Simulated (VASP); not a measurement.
# C in VASP: a series of runs

C is run at these levels: PBE+D3(BJ); tasks: single point, relaxation of the atoms.

All numbers are computed with VASP 6.6.1; they aren't measurements. Logs are shortened: lines on timing, memory, paths and dates and some standing lists are left out, and cuts for length are marked.

## 1. The cell of the first run

The cell holds a slab with vacuum, 18 atoms: a = 7.398 Å, b = 7.398 Å, c = 12.000 Å, α = 90.00°, β = 90.00°, γ = 120.00°.

## 2. Single point, PBE+D3(BJ)

Contents of INCAR:

```
SYSTEM = C
PREC = Accurate ; ENCUT = 520
EDIFF = 1E-6 ; ISMEAR = -1
SIGMA = 0.02 ; LREAL = Auto
LASPH = .TRUE. ; NELM = 80
ALGO = Normal ; ISIF = 2
LWAVE = .FALSE. ; LCHARG = .TRUE.
GGA = PE ; IVDW = 12
LELF = .TRUE. ; LVHAR = .TRUE.
NBANDS = 51
```

Contents of KPOINTS:

```
regular mesh
0
G
  2 2 1
  0 0 0
```

Contents of POSCAR:

```
C
1.0
    7.3980000363      0.0000000000      0.0000000000
   -3.6990000181      6.4068559686      0.0000000000
    0.0000000000      0.0000000000     12.0000000000
C
18
Direct
    0.0000000000      0.0000000000      0.0833333333
    0.2222222222      0.1111111111      0.0833333333
    0.0000000000      0.3333333333      0.0833333333
    0.2222222222      0.4444444444      0.0833333333
    0.0000000000      0.6666666667      0.0833333333
    0.2222222222      0.7777777778      0.0833333333
    0.3333333333      0.0000000000      0.0833333333
    0.5555555556      0.1111111111      0.0833333333
    0.3333333333      0.3333333333      0.0833333333
    0.5555555556      0.4444444444      0.0833333333
    0.3333333333      0.6666666667      0.0833333333
    0.5555555556      0.7777777778      0.0833333333
    0.6666666667      0.0000000000      0.0833333333
    0.8888888889      0.1111111111      0.0833333333
    0.6666666667      0.3333333333      0.0833333333
    0.8888888889      0.4444444444      0.0833333333
    0.6666666667      0.6666666667      0.0833333333
    0.8888888889      0.7777777778      0.0833333333
```

Potentials or basis: VASP PAW PBE potentials, release 64 (C).

Started as:

```console
$ cat potpaw_PBE.64/C/POTCAR > POTCAR
$ mpirun -np 1 vasp_std > vasp.out
```

OUTCAR:

```text
SYSTEM = C
   PREC = Accurate
   ENCUT = 520
   EDIFF = 1E-6
   ISMEAR = -1
   LREAL = Auto
   LASPH = .TRUE.
   NELM = 80
   ISIF = 2
   GGA = PE
   IVDW = 12
 IVDW          = 12

 ion  position               nearest neighbor table
   1  0.000  0.000  0.083-  18 1.42  14 1.42   2 1.42
   2  0.222  0.111  0.083-   9 1.42   7 1.42   1 1.42
   3  0.000  0.333  0.083-  14 1.42  16 1.42   4 1.42
   4  0.222  0.444  0.083-   9 1.42   3 1.42  11 1.42
   5  0.000  0.667  0.083-  18 1.42   6 1.42  16 1.42
   6  0.222  0.778  0.083-   7 1.42  11 1.42   5 1.42
[... 10 lines left out ...]
  17  0.667  0.667  0.083-  12 1.42  18 1.42  10 1.42
  18  0.889  0.778  0.083-   1 1.42   5 1.42  17 1.42

  LATTYP: Found a hexagonal cell.
 ALAT       =     7.3980000363
 C/A-ratio  =     1.6220600083

  Lattice vectors:

 A1 = (   7.3980000363,   0.0000000000,   0.0000000000)
 A2 = (  -3.6990000181,   6.4068559686,   0.0000000000)
 A3 = (   0.0000000000,   0.0000000000,  12.0000000000)

Analysis of symmetry for initial positions (statically):
=====================================================================
 Subroutine PRICEL returns following result:

  LATTYP: Found a hexagonal cell.
 ALAT       =     2.4660000119
 C/A-ratio  =     4.8661800253

  Lattice vectors:

 A1 = (   2.4660000119,   0.0000000000,   0.0000000000)
 A2 = (  -1.2330000059,   2.1356186560,   0.0000000000)
 A3 = (   0.0000000000,   0.0000000000,  12.0000000000)

   9 primitive cells build up your supercell.

 Routine SETGRP: Setting up the symmetry group for a
 hexagonal supercell.

 Subroutine GETGRP returns: Found 24 space group operations
 (whereof  6 operations were pure point group operations)
 out of a pool of 24 trial point group operations.

The static configuration has the point symmetry C_3v.
 The point group associated with its full space group is D_6h.

Analysis of symmetry for dynamics (positions and initial velocities):
=====================================================================
 Subroutine PRICEL returns following result:

  LATTYP: Found a hexagonal cell.
 ALAT       =     2.4660000119
 C/A-ratio  =     4.8661800253

  Lattice vectors:

 A1 = (   2.4660000119,   0.0000000000,   0.0000000000)
 A2 = (  -1.2330000059,   2.1356186560,   0.0000000000)
 A3 = (   0.0000000000,   0.0000000000,  12.0000000000)

   9 primitive cells build up your supercell.

 Routine SETGRP: Setting up the symmetry group for a
 hexagonal supercell.

 Subroutine GETGRP returns: Found 24 space group operations
 (whereof  6 operations were pure point group operations)
 out of a pool of 24 trial point group operations.

The dynamic configuration has the point symmetry C_3v.
 The point group associated with its full space group is D_6h.

 Subroutine INISYM returns: Found 24 space group operations
 (whereof  6 operations are pure point group operations),
 and found     9 'primitive' translations

----------------------------------------------------------------------------------------

                                     Primitive cell

  volume of cell :      63.1972

  direct lattice vectors                    reciprocal lattice vectors
     2.466000012  0.000000000  0.000000000     0.405515002  0.234124196  0.000000000
    -1.233000006  2.135618656  0.000000000     0.000000000  0.468248391  0.000000000
     0.000000000  0.000000000 12.000000000     0.000000000  0.000000000  0.083333333

  length of vectors
     2.466000012  2.466000012 12.000000000     0.468248391  0.468248391  0.083333333

  position of ions in fractional coordinates (direct lattice)
     0.000000000  0.000000000  0.083333333
     0.666666667  0.333333333  0.083333333

  ion indices of the primitive-cell ions
   primitive index   ion index
                 1           1
                 2          14

----------------------------------------------------------------------------------------

 KPOINTS: regular mesh

Automatic generation of k-mesh.
 Grid dimensions read from file:
 generate k-points for:    2    2    1

 Generating k-lattice:

  Cartesian coordinates                     Fractional coordinates (reciprocal lattice)
     0.067585834  0.039020699  0.000000000     0.500000000 -0.000000000  0.000000000
     0.000000000  0.078041399  0.000000000     0.000000000  0.500000000  0.000000000
     0.000000000  0.000000000  0.083333333     0.000000000  0.000000000  1.000000000

  Length of vectors
     0.078041399  0.078041399  0.083333333

  Shift w.r.t. Gamma in fractional coordinates (k-lattice)
     0.000000000  0.000000000  0.000000000

 Subroutine IBZKPT returns following result:
 ===========================================

 Found      2 irreducible k-points:

 Following reciprocal coordinates:
            Coordinates               Weight
  0.000000  0.000000  0.000000      1.000000
  0.500000  0.000000  0.000000      3.000000
   k-points           NKPTS =      2   k-points in BZ     NKDIM =      2   number of bands    NBANDS=     51
   number of dos      NEDOS =    301   number of ions     NIONS =     18
   total plane-waves  NPLWV = 282240
   dimension x,y,z NGX =    56 NGY =   56 NGZ =   90
   dimension x,y,z NGXF=   112 NGYF=  112 NGZF=  180
   ions per type =              18
   NGX,Y,Z   is equivalent  to a cutoff of  12.58, 12.58, 12.47 a.u.
   NGXF,Y,Z  is equivalent  to a cutoff of  25.17, 25.17, 24.94 a.u.
 SYSTEM =  C
   PREC   = accura    normal or accurate (medium, high low for compatibility)
   ISTART =      0    job   : 0-new  1-cont  2-samecut
   ICHARG =      2    charge: 1-file 2-atom 10-const
   ISPIN  =      1    spin polarized calculation?
   LNONCOLLINEAR =      F non collinear calculations
   LSORBIT =      F    spin-orbit coupling
   LASPH  =      T    aspherical Exc in radial PAW
   ENCUT  =  520.0 eV  38.22 Ry    6.18 a.u.  13.76 13.76 22.31*2*pi/ulx,y,z
   NELM   =     80;   NELMIN=  2; NELMDL= -5     # of ELM steps
   EDIFF  = 0.1E-05   stopping-criterion for ELM
   LREAL  =      T    real-space projection
   EDIFFG = 0.1E-04   stopping-criterion for IOM
   NSW    =      0    number of steps for IOM
   IBRION =     -1    ionic relax: 0-MD 1-quasi-New 2-CG
   NFREE  =      0    steps in history (QN), initial steepest desc. (CG)
   ISIF   =      2    stress and relaxation
   ISYM   =      2    0-nonsym 1-usesym 2-fastsym
   POTIM  = 0.5000    time-step for ionic-motion
   TEBEG  =    0.0;   TEEND  =   0.0 temperature during run
   PSTRESS=    0.0 pullay stress
   NELECT =      72.0000    total number of electrons
   NUPDOWN=      -1.0000    fix difference up-down
   EMIN   =  10.00;   EMAX   =-10.00  energy-range for DOS
   EFERMI =   0.00;   METHOD = LEGACY
   ISMEAR =    -1;   SIGMA  =   0.02  broadening in eV -4-tet -1-fermi 0-gaus
   EFERMI_NEDOS =   21; number of points for ismear=-14 and -15
   IALGO  =     38    algorithm
   IMIX   =      4    mixing-type and parameters
     AMIX     =   0.40;   BMIX     =  1.00
     AMIX_MAG =   1.60;   BMIX_MAG =  1.00
  volume/ion in A,a.u.               =      31.60       213.24
  Fermi-wavevector in a.u.,A,eV,Ry     =   0.822001  1.553356  9.193253  0.675685
  Thomas-Fermi vector in A             =   1.933259
   LORBIT       =      0    0 simple, 1 ext, 2 COOP (PROOUT), +10 PAW based schemes
   GGA     = PE    functional components
   LHFCALC =     F    Hartree Fock is set to
   AEXX    =    0.0000 exact exchange contribution
   IVDW    =    12    specifies the selected vdW correction
   LEPSILON=     F    determine dielectric tensor
   LRPA    =     F    only Hartree local field effects (RPA)
 non-spin polarized calculation
  energy-cutoff  :      520.00
  volume of cell :      568.78
 maximum number of plane-waves:     15363
 NGX is ok and might be reduce to    56

 number of electron      72.0000001 magnetization

 Free energy of the ion-electron system (eV)
  ---------------------------------------------------
  ext. energy  EPLUGINS =         0.00000000
  ---------------------------------------------------
  free energy    TOTEN  =      -165.58658362 eV

  energy without entropy =     -165.55885773  energy(sigma->0) =     -165.57272067

 E-fermi :  -1.7401     XC(G=0):  -3.5706

 val. band max:       -1.7401429332   @ k =   0.0000   0.0000   0.0000
 cond. band min:      -1.7401423012   @ k =   0.0000   0.0000   0.0000
 fundamental gap:      0.0000006320
 Fermi energy:        -1.7401426891

 k-point     1 :       0.0000    0.0000    0.0000
  band No.  band energies     occupation
      1     -21.2625      2.00000
      2     -18.6781      2.00000
      3     -18.6781      2.00000
      4     -18.6781      2.00000
      5     -18.6781      2.00000
      6     -18.6781      2.00000
[... 40 lines left out ...]
     47       3.4689      0.00000
     48       5.0175      0.00000

 k-point     2 :       0.5000    0.0000    0.0000
  band No.  band energies     occupation
      1     -20.6081      2.00000
      2     -20.6081      2.00000
      3     -19.3157      2.00000
      4     -19.3157      2.00000
      5     -16.8317      2.00000
      6     -16.8317      2.00000
[... 40 lines left out ...]
     47       4.1406      0.00000
     48       4.3659      0.00000
 [bands above 48 left out]

------------------------ aborting loop because EDIFF is reached ----------------------------------------

 Edisp (eV)   -1.60185

 E8    (eV) :    -0.4992

  FORCE on cell =-STRESS in cart. coord.  units (eV):
  Direction    XX          YY          ZZ          XY          YZ          ZX
  --------------------------------------------------------------------------------------
  -------------------------------------------------------------------------------------
  Total       1.08922     1.08922    -0.12075     0.00000     0.00000     0.00000
  in kB       3.06822     3.06822    -0.34014     0.00000     0.00000     0.00000
  external pressure =        1.93 kB  Pullay stress =        0.00 kB

 VOLUME and BASIS-vectors are now :
 -----------------------------------------------------------------------------
  energy-cutoff  :      520.00
  volume of cell :      568.78
      direct lattice vectors                 reciprocal lattice vectors
     7.398000036  0.000000000  0.000000000     0.135171667  0.078041399  0.000000000
    -3.699000018  6.406855969  0.000000000     0.000000000  0.156082797  0.000000000
     0.000000000  0.000000000 12.000000000     0.000000000  0.000000000  0.083333333

 POSITION                                       TOTAL-FORCE (eV/Angst)
 -----------------------------------------------------------------------------------
      0.00000      0.00000      1.00000        -0.000000      0.000000     -0.000000
      1.23300      0.71187      1.00000         0.000000     -0.000000      0.000000
     -1.23300      2.13562      1.00000         0.000000      0.000000     -0.000000
      0.00000      2.84749      1.00000         0.000000      0.000000      0.000000
     -2.46600      4.27124      1.00000        -0.000000     -0.000000      0.000000
     -1.23300      4.98311      1.00000         0.000000     -0.000000      0.000000
[... 10 lines left out ...]
      2.46600      4.27124      1.00000        -0.000000      0.000000     -0.000000
      3.69900      4.98311      1.00000         0.000000     -0.000000     -0.000000
 -----------------------------------------------------------------------------------
    total drift:                               -0.000000      0.000000     -0.000000

  FREE ENERGIE OF THE ION-ELECTRON SYSTEM (eV)
  ---------------------------------------------------
  free  energy   TOTEN  =      -167.1884373776 eV

  energy  without entropy=     -167.1607114904  energy(sigma->0) =     -167.17457443
```

Wall time 2.1 min (1 thread of Intel Xeon 8481C, shared host); peak memory 0.54 GiB.

Results:

- Free energy: -167.1884 eV
- Band gap on the k mesh: zero (filled and empty bands touch)
- Dispersion energy per atom: -0.089 eV

Caveat: the k points lie up to 0.49 Å⁻¹ apart; there is no dipole correction, which matters where the two faces differ.

## 3. Single point, PBE+D3(BJ)

Contents of INCAR:

```
PREC = Accurate
ENCUT = 520
EDIFF = 1E-7
ISMEAR = -1
SIGMA = 0.02
LREAL = Auto
LASPH = True
NELM = 60
ALGO = Normal
ISIF = 2
LWAVE = False
LCHARG = False
GGA = PE
IVDW = 12
NBANDS = 51
```

Contents of KPOINTS:

```
Automatic mesh
0
Gamma
  2 2 1
```

Contents of POSCAR:

```
C
1.0
    7.3980000000      0.0000000000      0.0000000000
   -3.6990000000      6.4068560000      0.0000000000
    0.0000000000      0.0000000000     12.0000000000
C
18
Direct
   -0.0143009693      0.0230066042      0.0680000000
    0.2036740562      0.1376806346      0.0657000000
   -0.0195491190      0.3480334192      0.0696333333
    0.2099133482      0.4709486213      0.0691250000
   -0.0176352506      0.6786792149      0.0766500000
    0.2092816167      0.7996121655      0.0700666667
    0.3226339731      0.0196664323      0.0675416667
    0.5321889323      0.1191223901      0.0732333333
    0.3216046621      0.3585377914      0.0771083333
    0.5436803300      0.4598667428      0.0748583333
    0.3159679060      0.6800839601      0.0745500000
    0.5381751638      0.7829737394      0.0633833333
    0.6485336528      0.0021227260      0.0693166667
    0.8582514106      0.1186385335      0.0748500000
    0.6473665080      0.3352034133      0.0696666667
    0.8675451319      0.4506890743      0.0684333333
    0.6504838466      0.6825032434      0.0662000000
    0.8632609156      0.7927289142      0.0711750000
```

Potentials or basis: VASP PAW PBE potentials, release 64 (C).

Started as:

```console
$ cat potpaw_PBE.64/C/POTCAR > POTCAR
$ mpirun -np 1 vasp_std > vasp.out
```

It took 3.9 min on 1 thread of Intel Xeon 8481C, shared host; peak memory 0.56 GiB.

Results (log left out):

| Quantity | Value |
| --- | --- |
| Free energy | -165.6895 eV |
| Largest force | 4.820 eV/Å |
| Dispersion energy per atom | -0.089 eV |

Forces on the atoms (eV/Å):
```
C   -0.911 -2.348  0.355
C    2.280 -1.240  0.834
C    1.390 -0.832  0.216
C   -1.165 -4.530  0.965
C   -0.759  0.991 -1.207
C   -1.210 -2.153  0.706
C   -4.072 -0.559  0.140
C    3.053 -0.089 -0.676
C    0.481 -0.622 -1.171
C   -0.665 -1.181 -0.442
C    0.008  3.187 -1.336
C   -2.650  1.534  0.918
C   -3.390  0.766  0.261
C    3.720  2.905 -0.975
C   -1.284  2.763  0.560
C   -0.357  2.171  0.568
C    1.180 -2.311  0.502
C    4.351  1.548 -0.219
```

Caveat: the k points lie up to 0.49 Å⁻¹ apart; the atoms stand as in a frame of molecular dynamics; there is no dipole correction, which matters where the two faces differ.

## 4. Relaxation of the atoms, PBE+D3(BJ)

Edit INCAR of step 3 so:

```diff
@@ -7,3 +7,3 @@
 LASPH = True
-NELM = 60
+NELM = 100
 ALGO = Normal
@@ -14,2 +14,4 @@
 IVDW = 12
-NBANDS = 51
+IBRION = 2
+NSW = 45
+EDIFFG = -0.08
```

Contents of KPOINTS:

```
regular mesh
0
Gamma
  2 2 1
```

Contents of POSCAR:

```
C
1.0
    7.3980000000      0.0000000000      0.0000000000
   -3.6990000000      6.4068560000      0.0000000000
    0.0000000000      0.0000000000     12.0000000000
C
18
Direct
    0.0000000000      0.0000000000      0.0833333000
    0.2222222000      0.1111111000      0.0833333000
    0.0000000000      0.3333333000      0.0833333000
    0.2222222000      0.4444444000      0.0833333000
    0.0000000000      0.6666667000      0.0833333000
    0.2222222000      0.7777778000      0.0833333000
    0.3333333000      0.0000000000      0.0833333000
    0.5555556000      0.1111111000      0.0833333000
    0.3333333000      0.3333333000      0.0833333000
    0.5555556000      0.4444444000      0.0833333000
    0.3333333000      0.6666667000      0.0833333000
    0.5555556000      0.7777778000      0.0833333000
    0.6666667000      0.0000000000      0.0833333000
    0.8888889000      0.1111111000      0.0833333000
    0.6666667000      0.3333333000      0.0833333000
    0.8888889000      0.4444444000      0.0833333000
    0.6666667000      0.6666667000      0.0833333000
    0.8888889000      0.7777778000      0.0833333000
```

Started as:

```console
$ cat potpaw_PBE.64/C/POTCAR > POTCAR
$ mpirun -np 1 vasp_std > vasp.out
```

It took 1.8 min on 1 thread of Intel Xeon 8481C, shared host; peak memory 0.53 GiB.

It converged, with:

| Item | Value |
| --- | --- |
| Free energy | -167.1884 eV |
| Band gap on the k mesh | zero (filled and empty bands touch) |
| Dispersion energy per atom | -0.089 eV |

Final structure:
```
C
1.0
     7.39800    0.00000    0.00000
    -3.69900    6.40686    0.00000
     0.00000    0.00000   12.00000
C
18
Direct
  0.00000 0.00000 0.08333
  0.22222 0.11111 0.08333
  0.00000 0.33333 0.08333
  0.22222 0.44444 0.08333
  0.00000 0.66667 0.08333
  0.22222 0.77778 0.08333
  0.33333 0.00000 0.08333
  0.55556 0.11111 0.08333
  0.33333 0.33333 0.08333
  0.55556 0.44444 0.08333
  0.33333 0.66667 0.08333
  0.55556 0.77778 0.08333
  0.66667 0.00000 0.08333
  0.88889 0.11111 0.08333
  0.66667 0.33333 0.08333
  0.88889 0.44444 0.08333
  0.66667 0.66667 0.08333
  0.88889 0.77778 0.08333
```

Levels at points of the mesh, in eV from the Fermi level:
| k point | band 33 | band 34 | band 35 | band 36 | band 37 | band 38 | band 39 | band 40 | band 41 | band 42 |
| --- | --- | --- | --- | --- | --- | --- | --- | --- | --- | --- |
| (0.00, 0.00, 0.00) | -3.05 | -3.05 | 0.00 | 0.00 | 0.00 | 0.00 | 3.21 | 4.35 | 4.91 | 4.91 |
| (0.50, 0.00, 0.00) | -2.65 | -2.65 | -2.65 | -2.36 | 1.68 | 2.52 | 2.52 | 2.52 | 2.52 | 4.10 |

Caveat: the k points lie up to 0.49 Å⁻¹ apart; there is no dipole correction, which matters where the two faces differ.

## 5. Summary

```csv
task,cell,gap on the mesh (eV)
single point,"as given, atomic positions A",none
single point,"as given, atomic positions B",-
relaxation of the atoms,"atoms relaxed, atomic positions A",none
```

Alike in all rows: level PBE+D3(BJ); potentials or basis VASP PAW PBE potentials, release 64 (C); no spin polarisation; k mesh 2 × 2 × 1; cutoff (eV) 520; smearing fermi-dirac 0.02 eV.

Caveats: all runs use coarse meshes; there is no dipole correction, which matters where the two faces differ; the atoms stand as in a frame of molecular dynamics (at least some runs).

Total energies depend on the potentials used, so only differences within one code and one set of settings carry meaning.
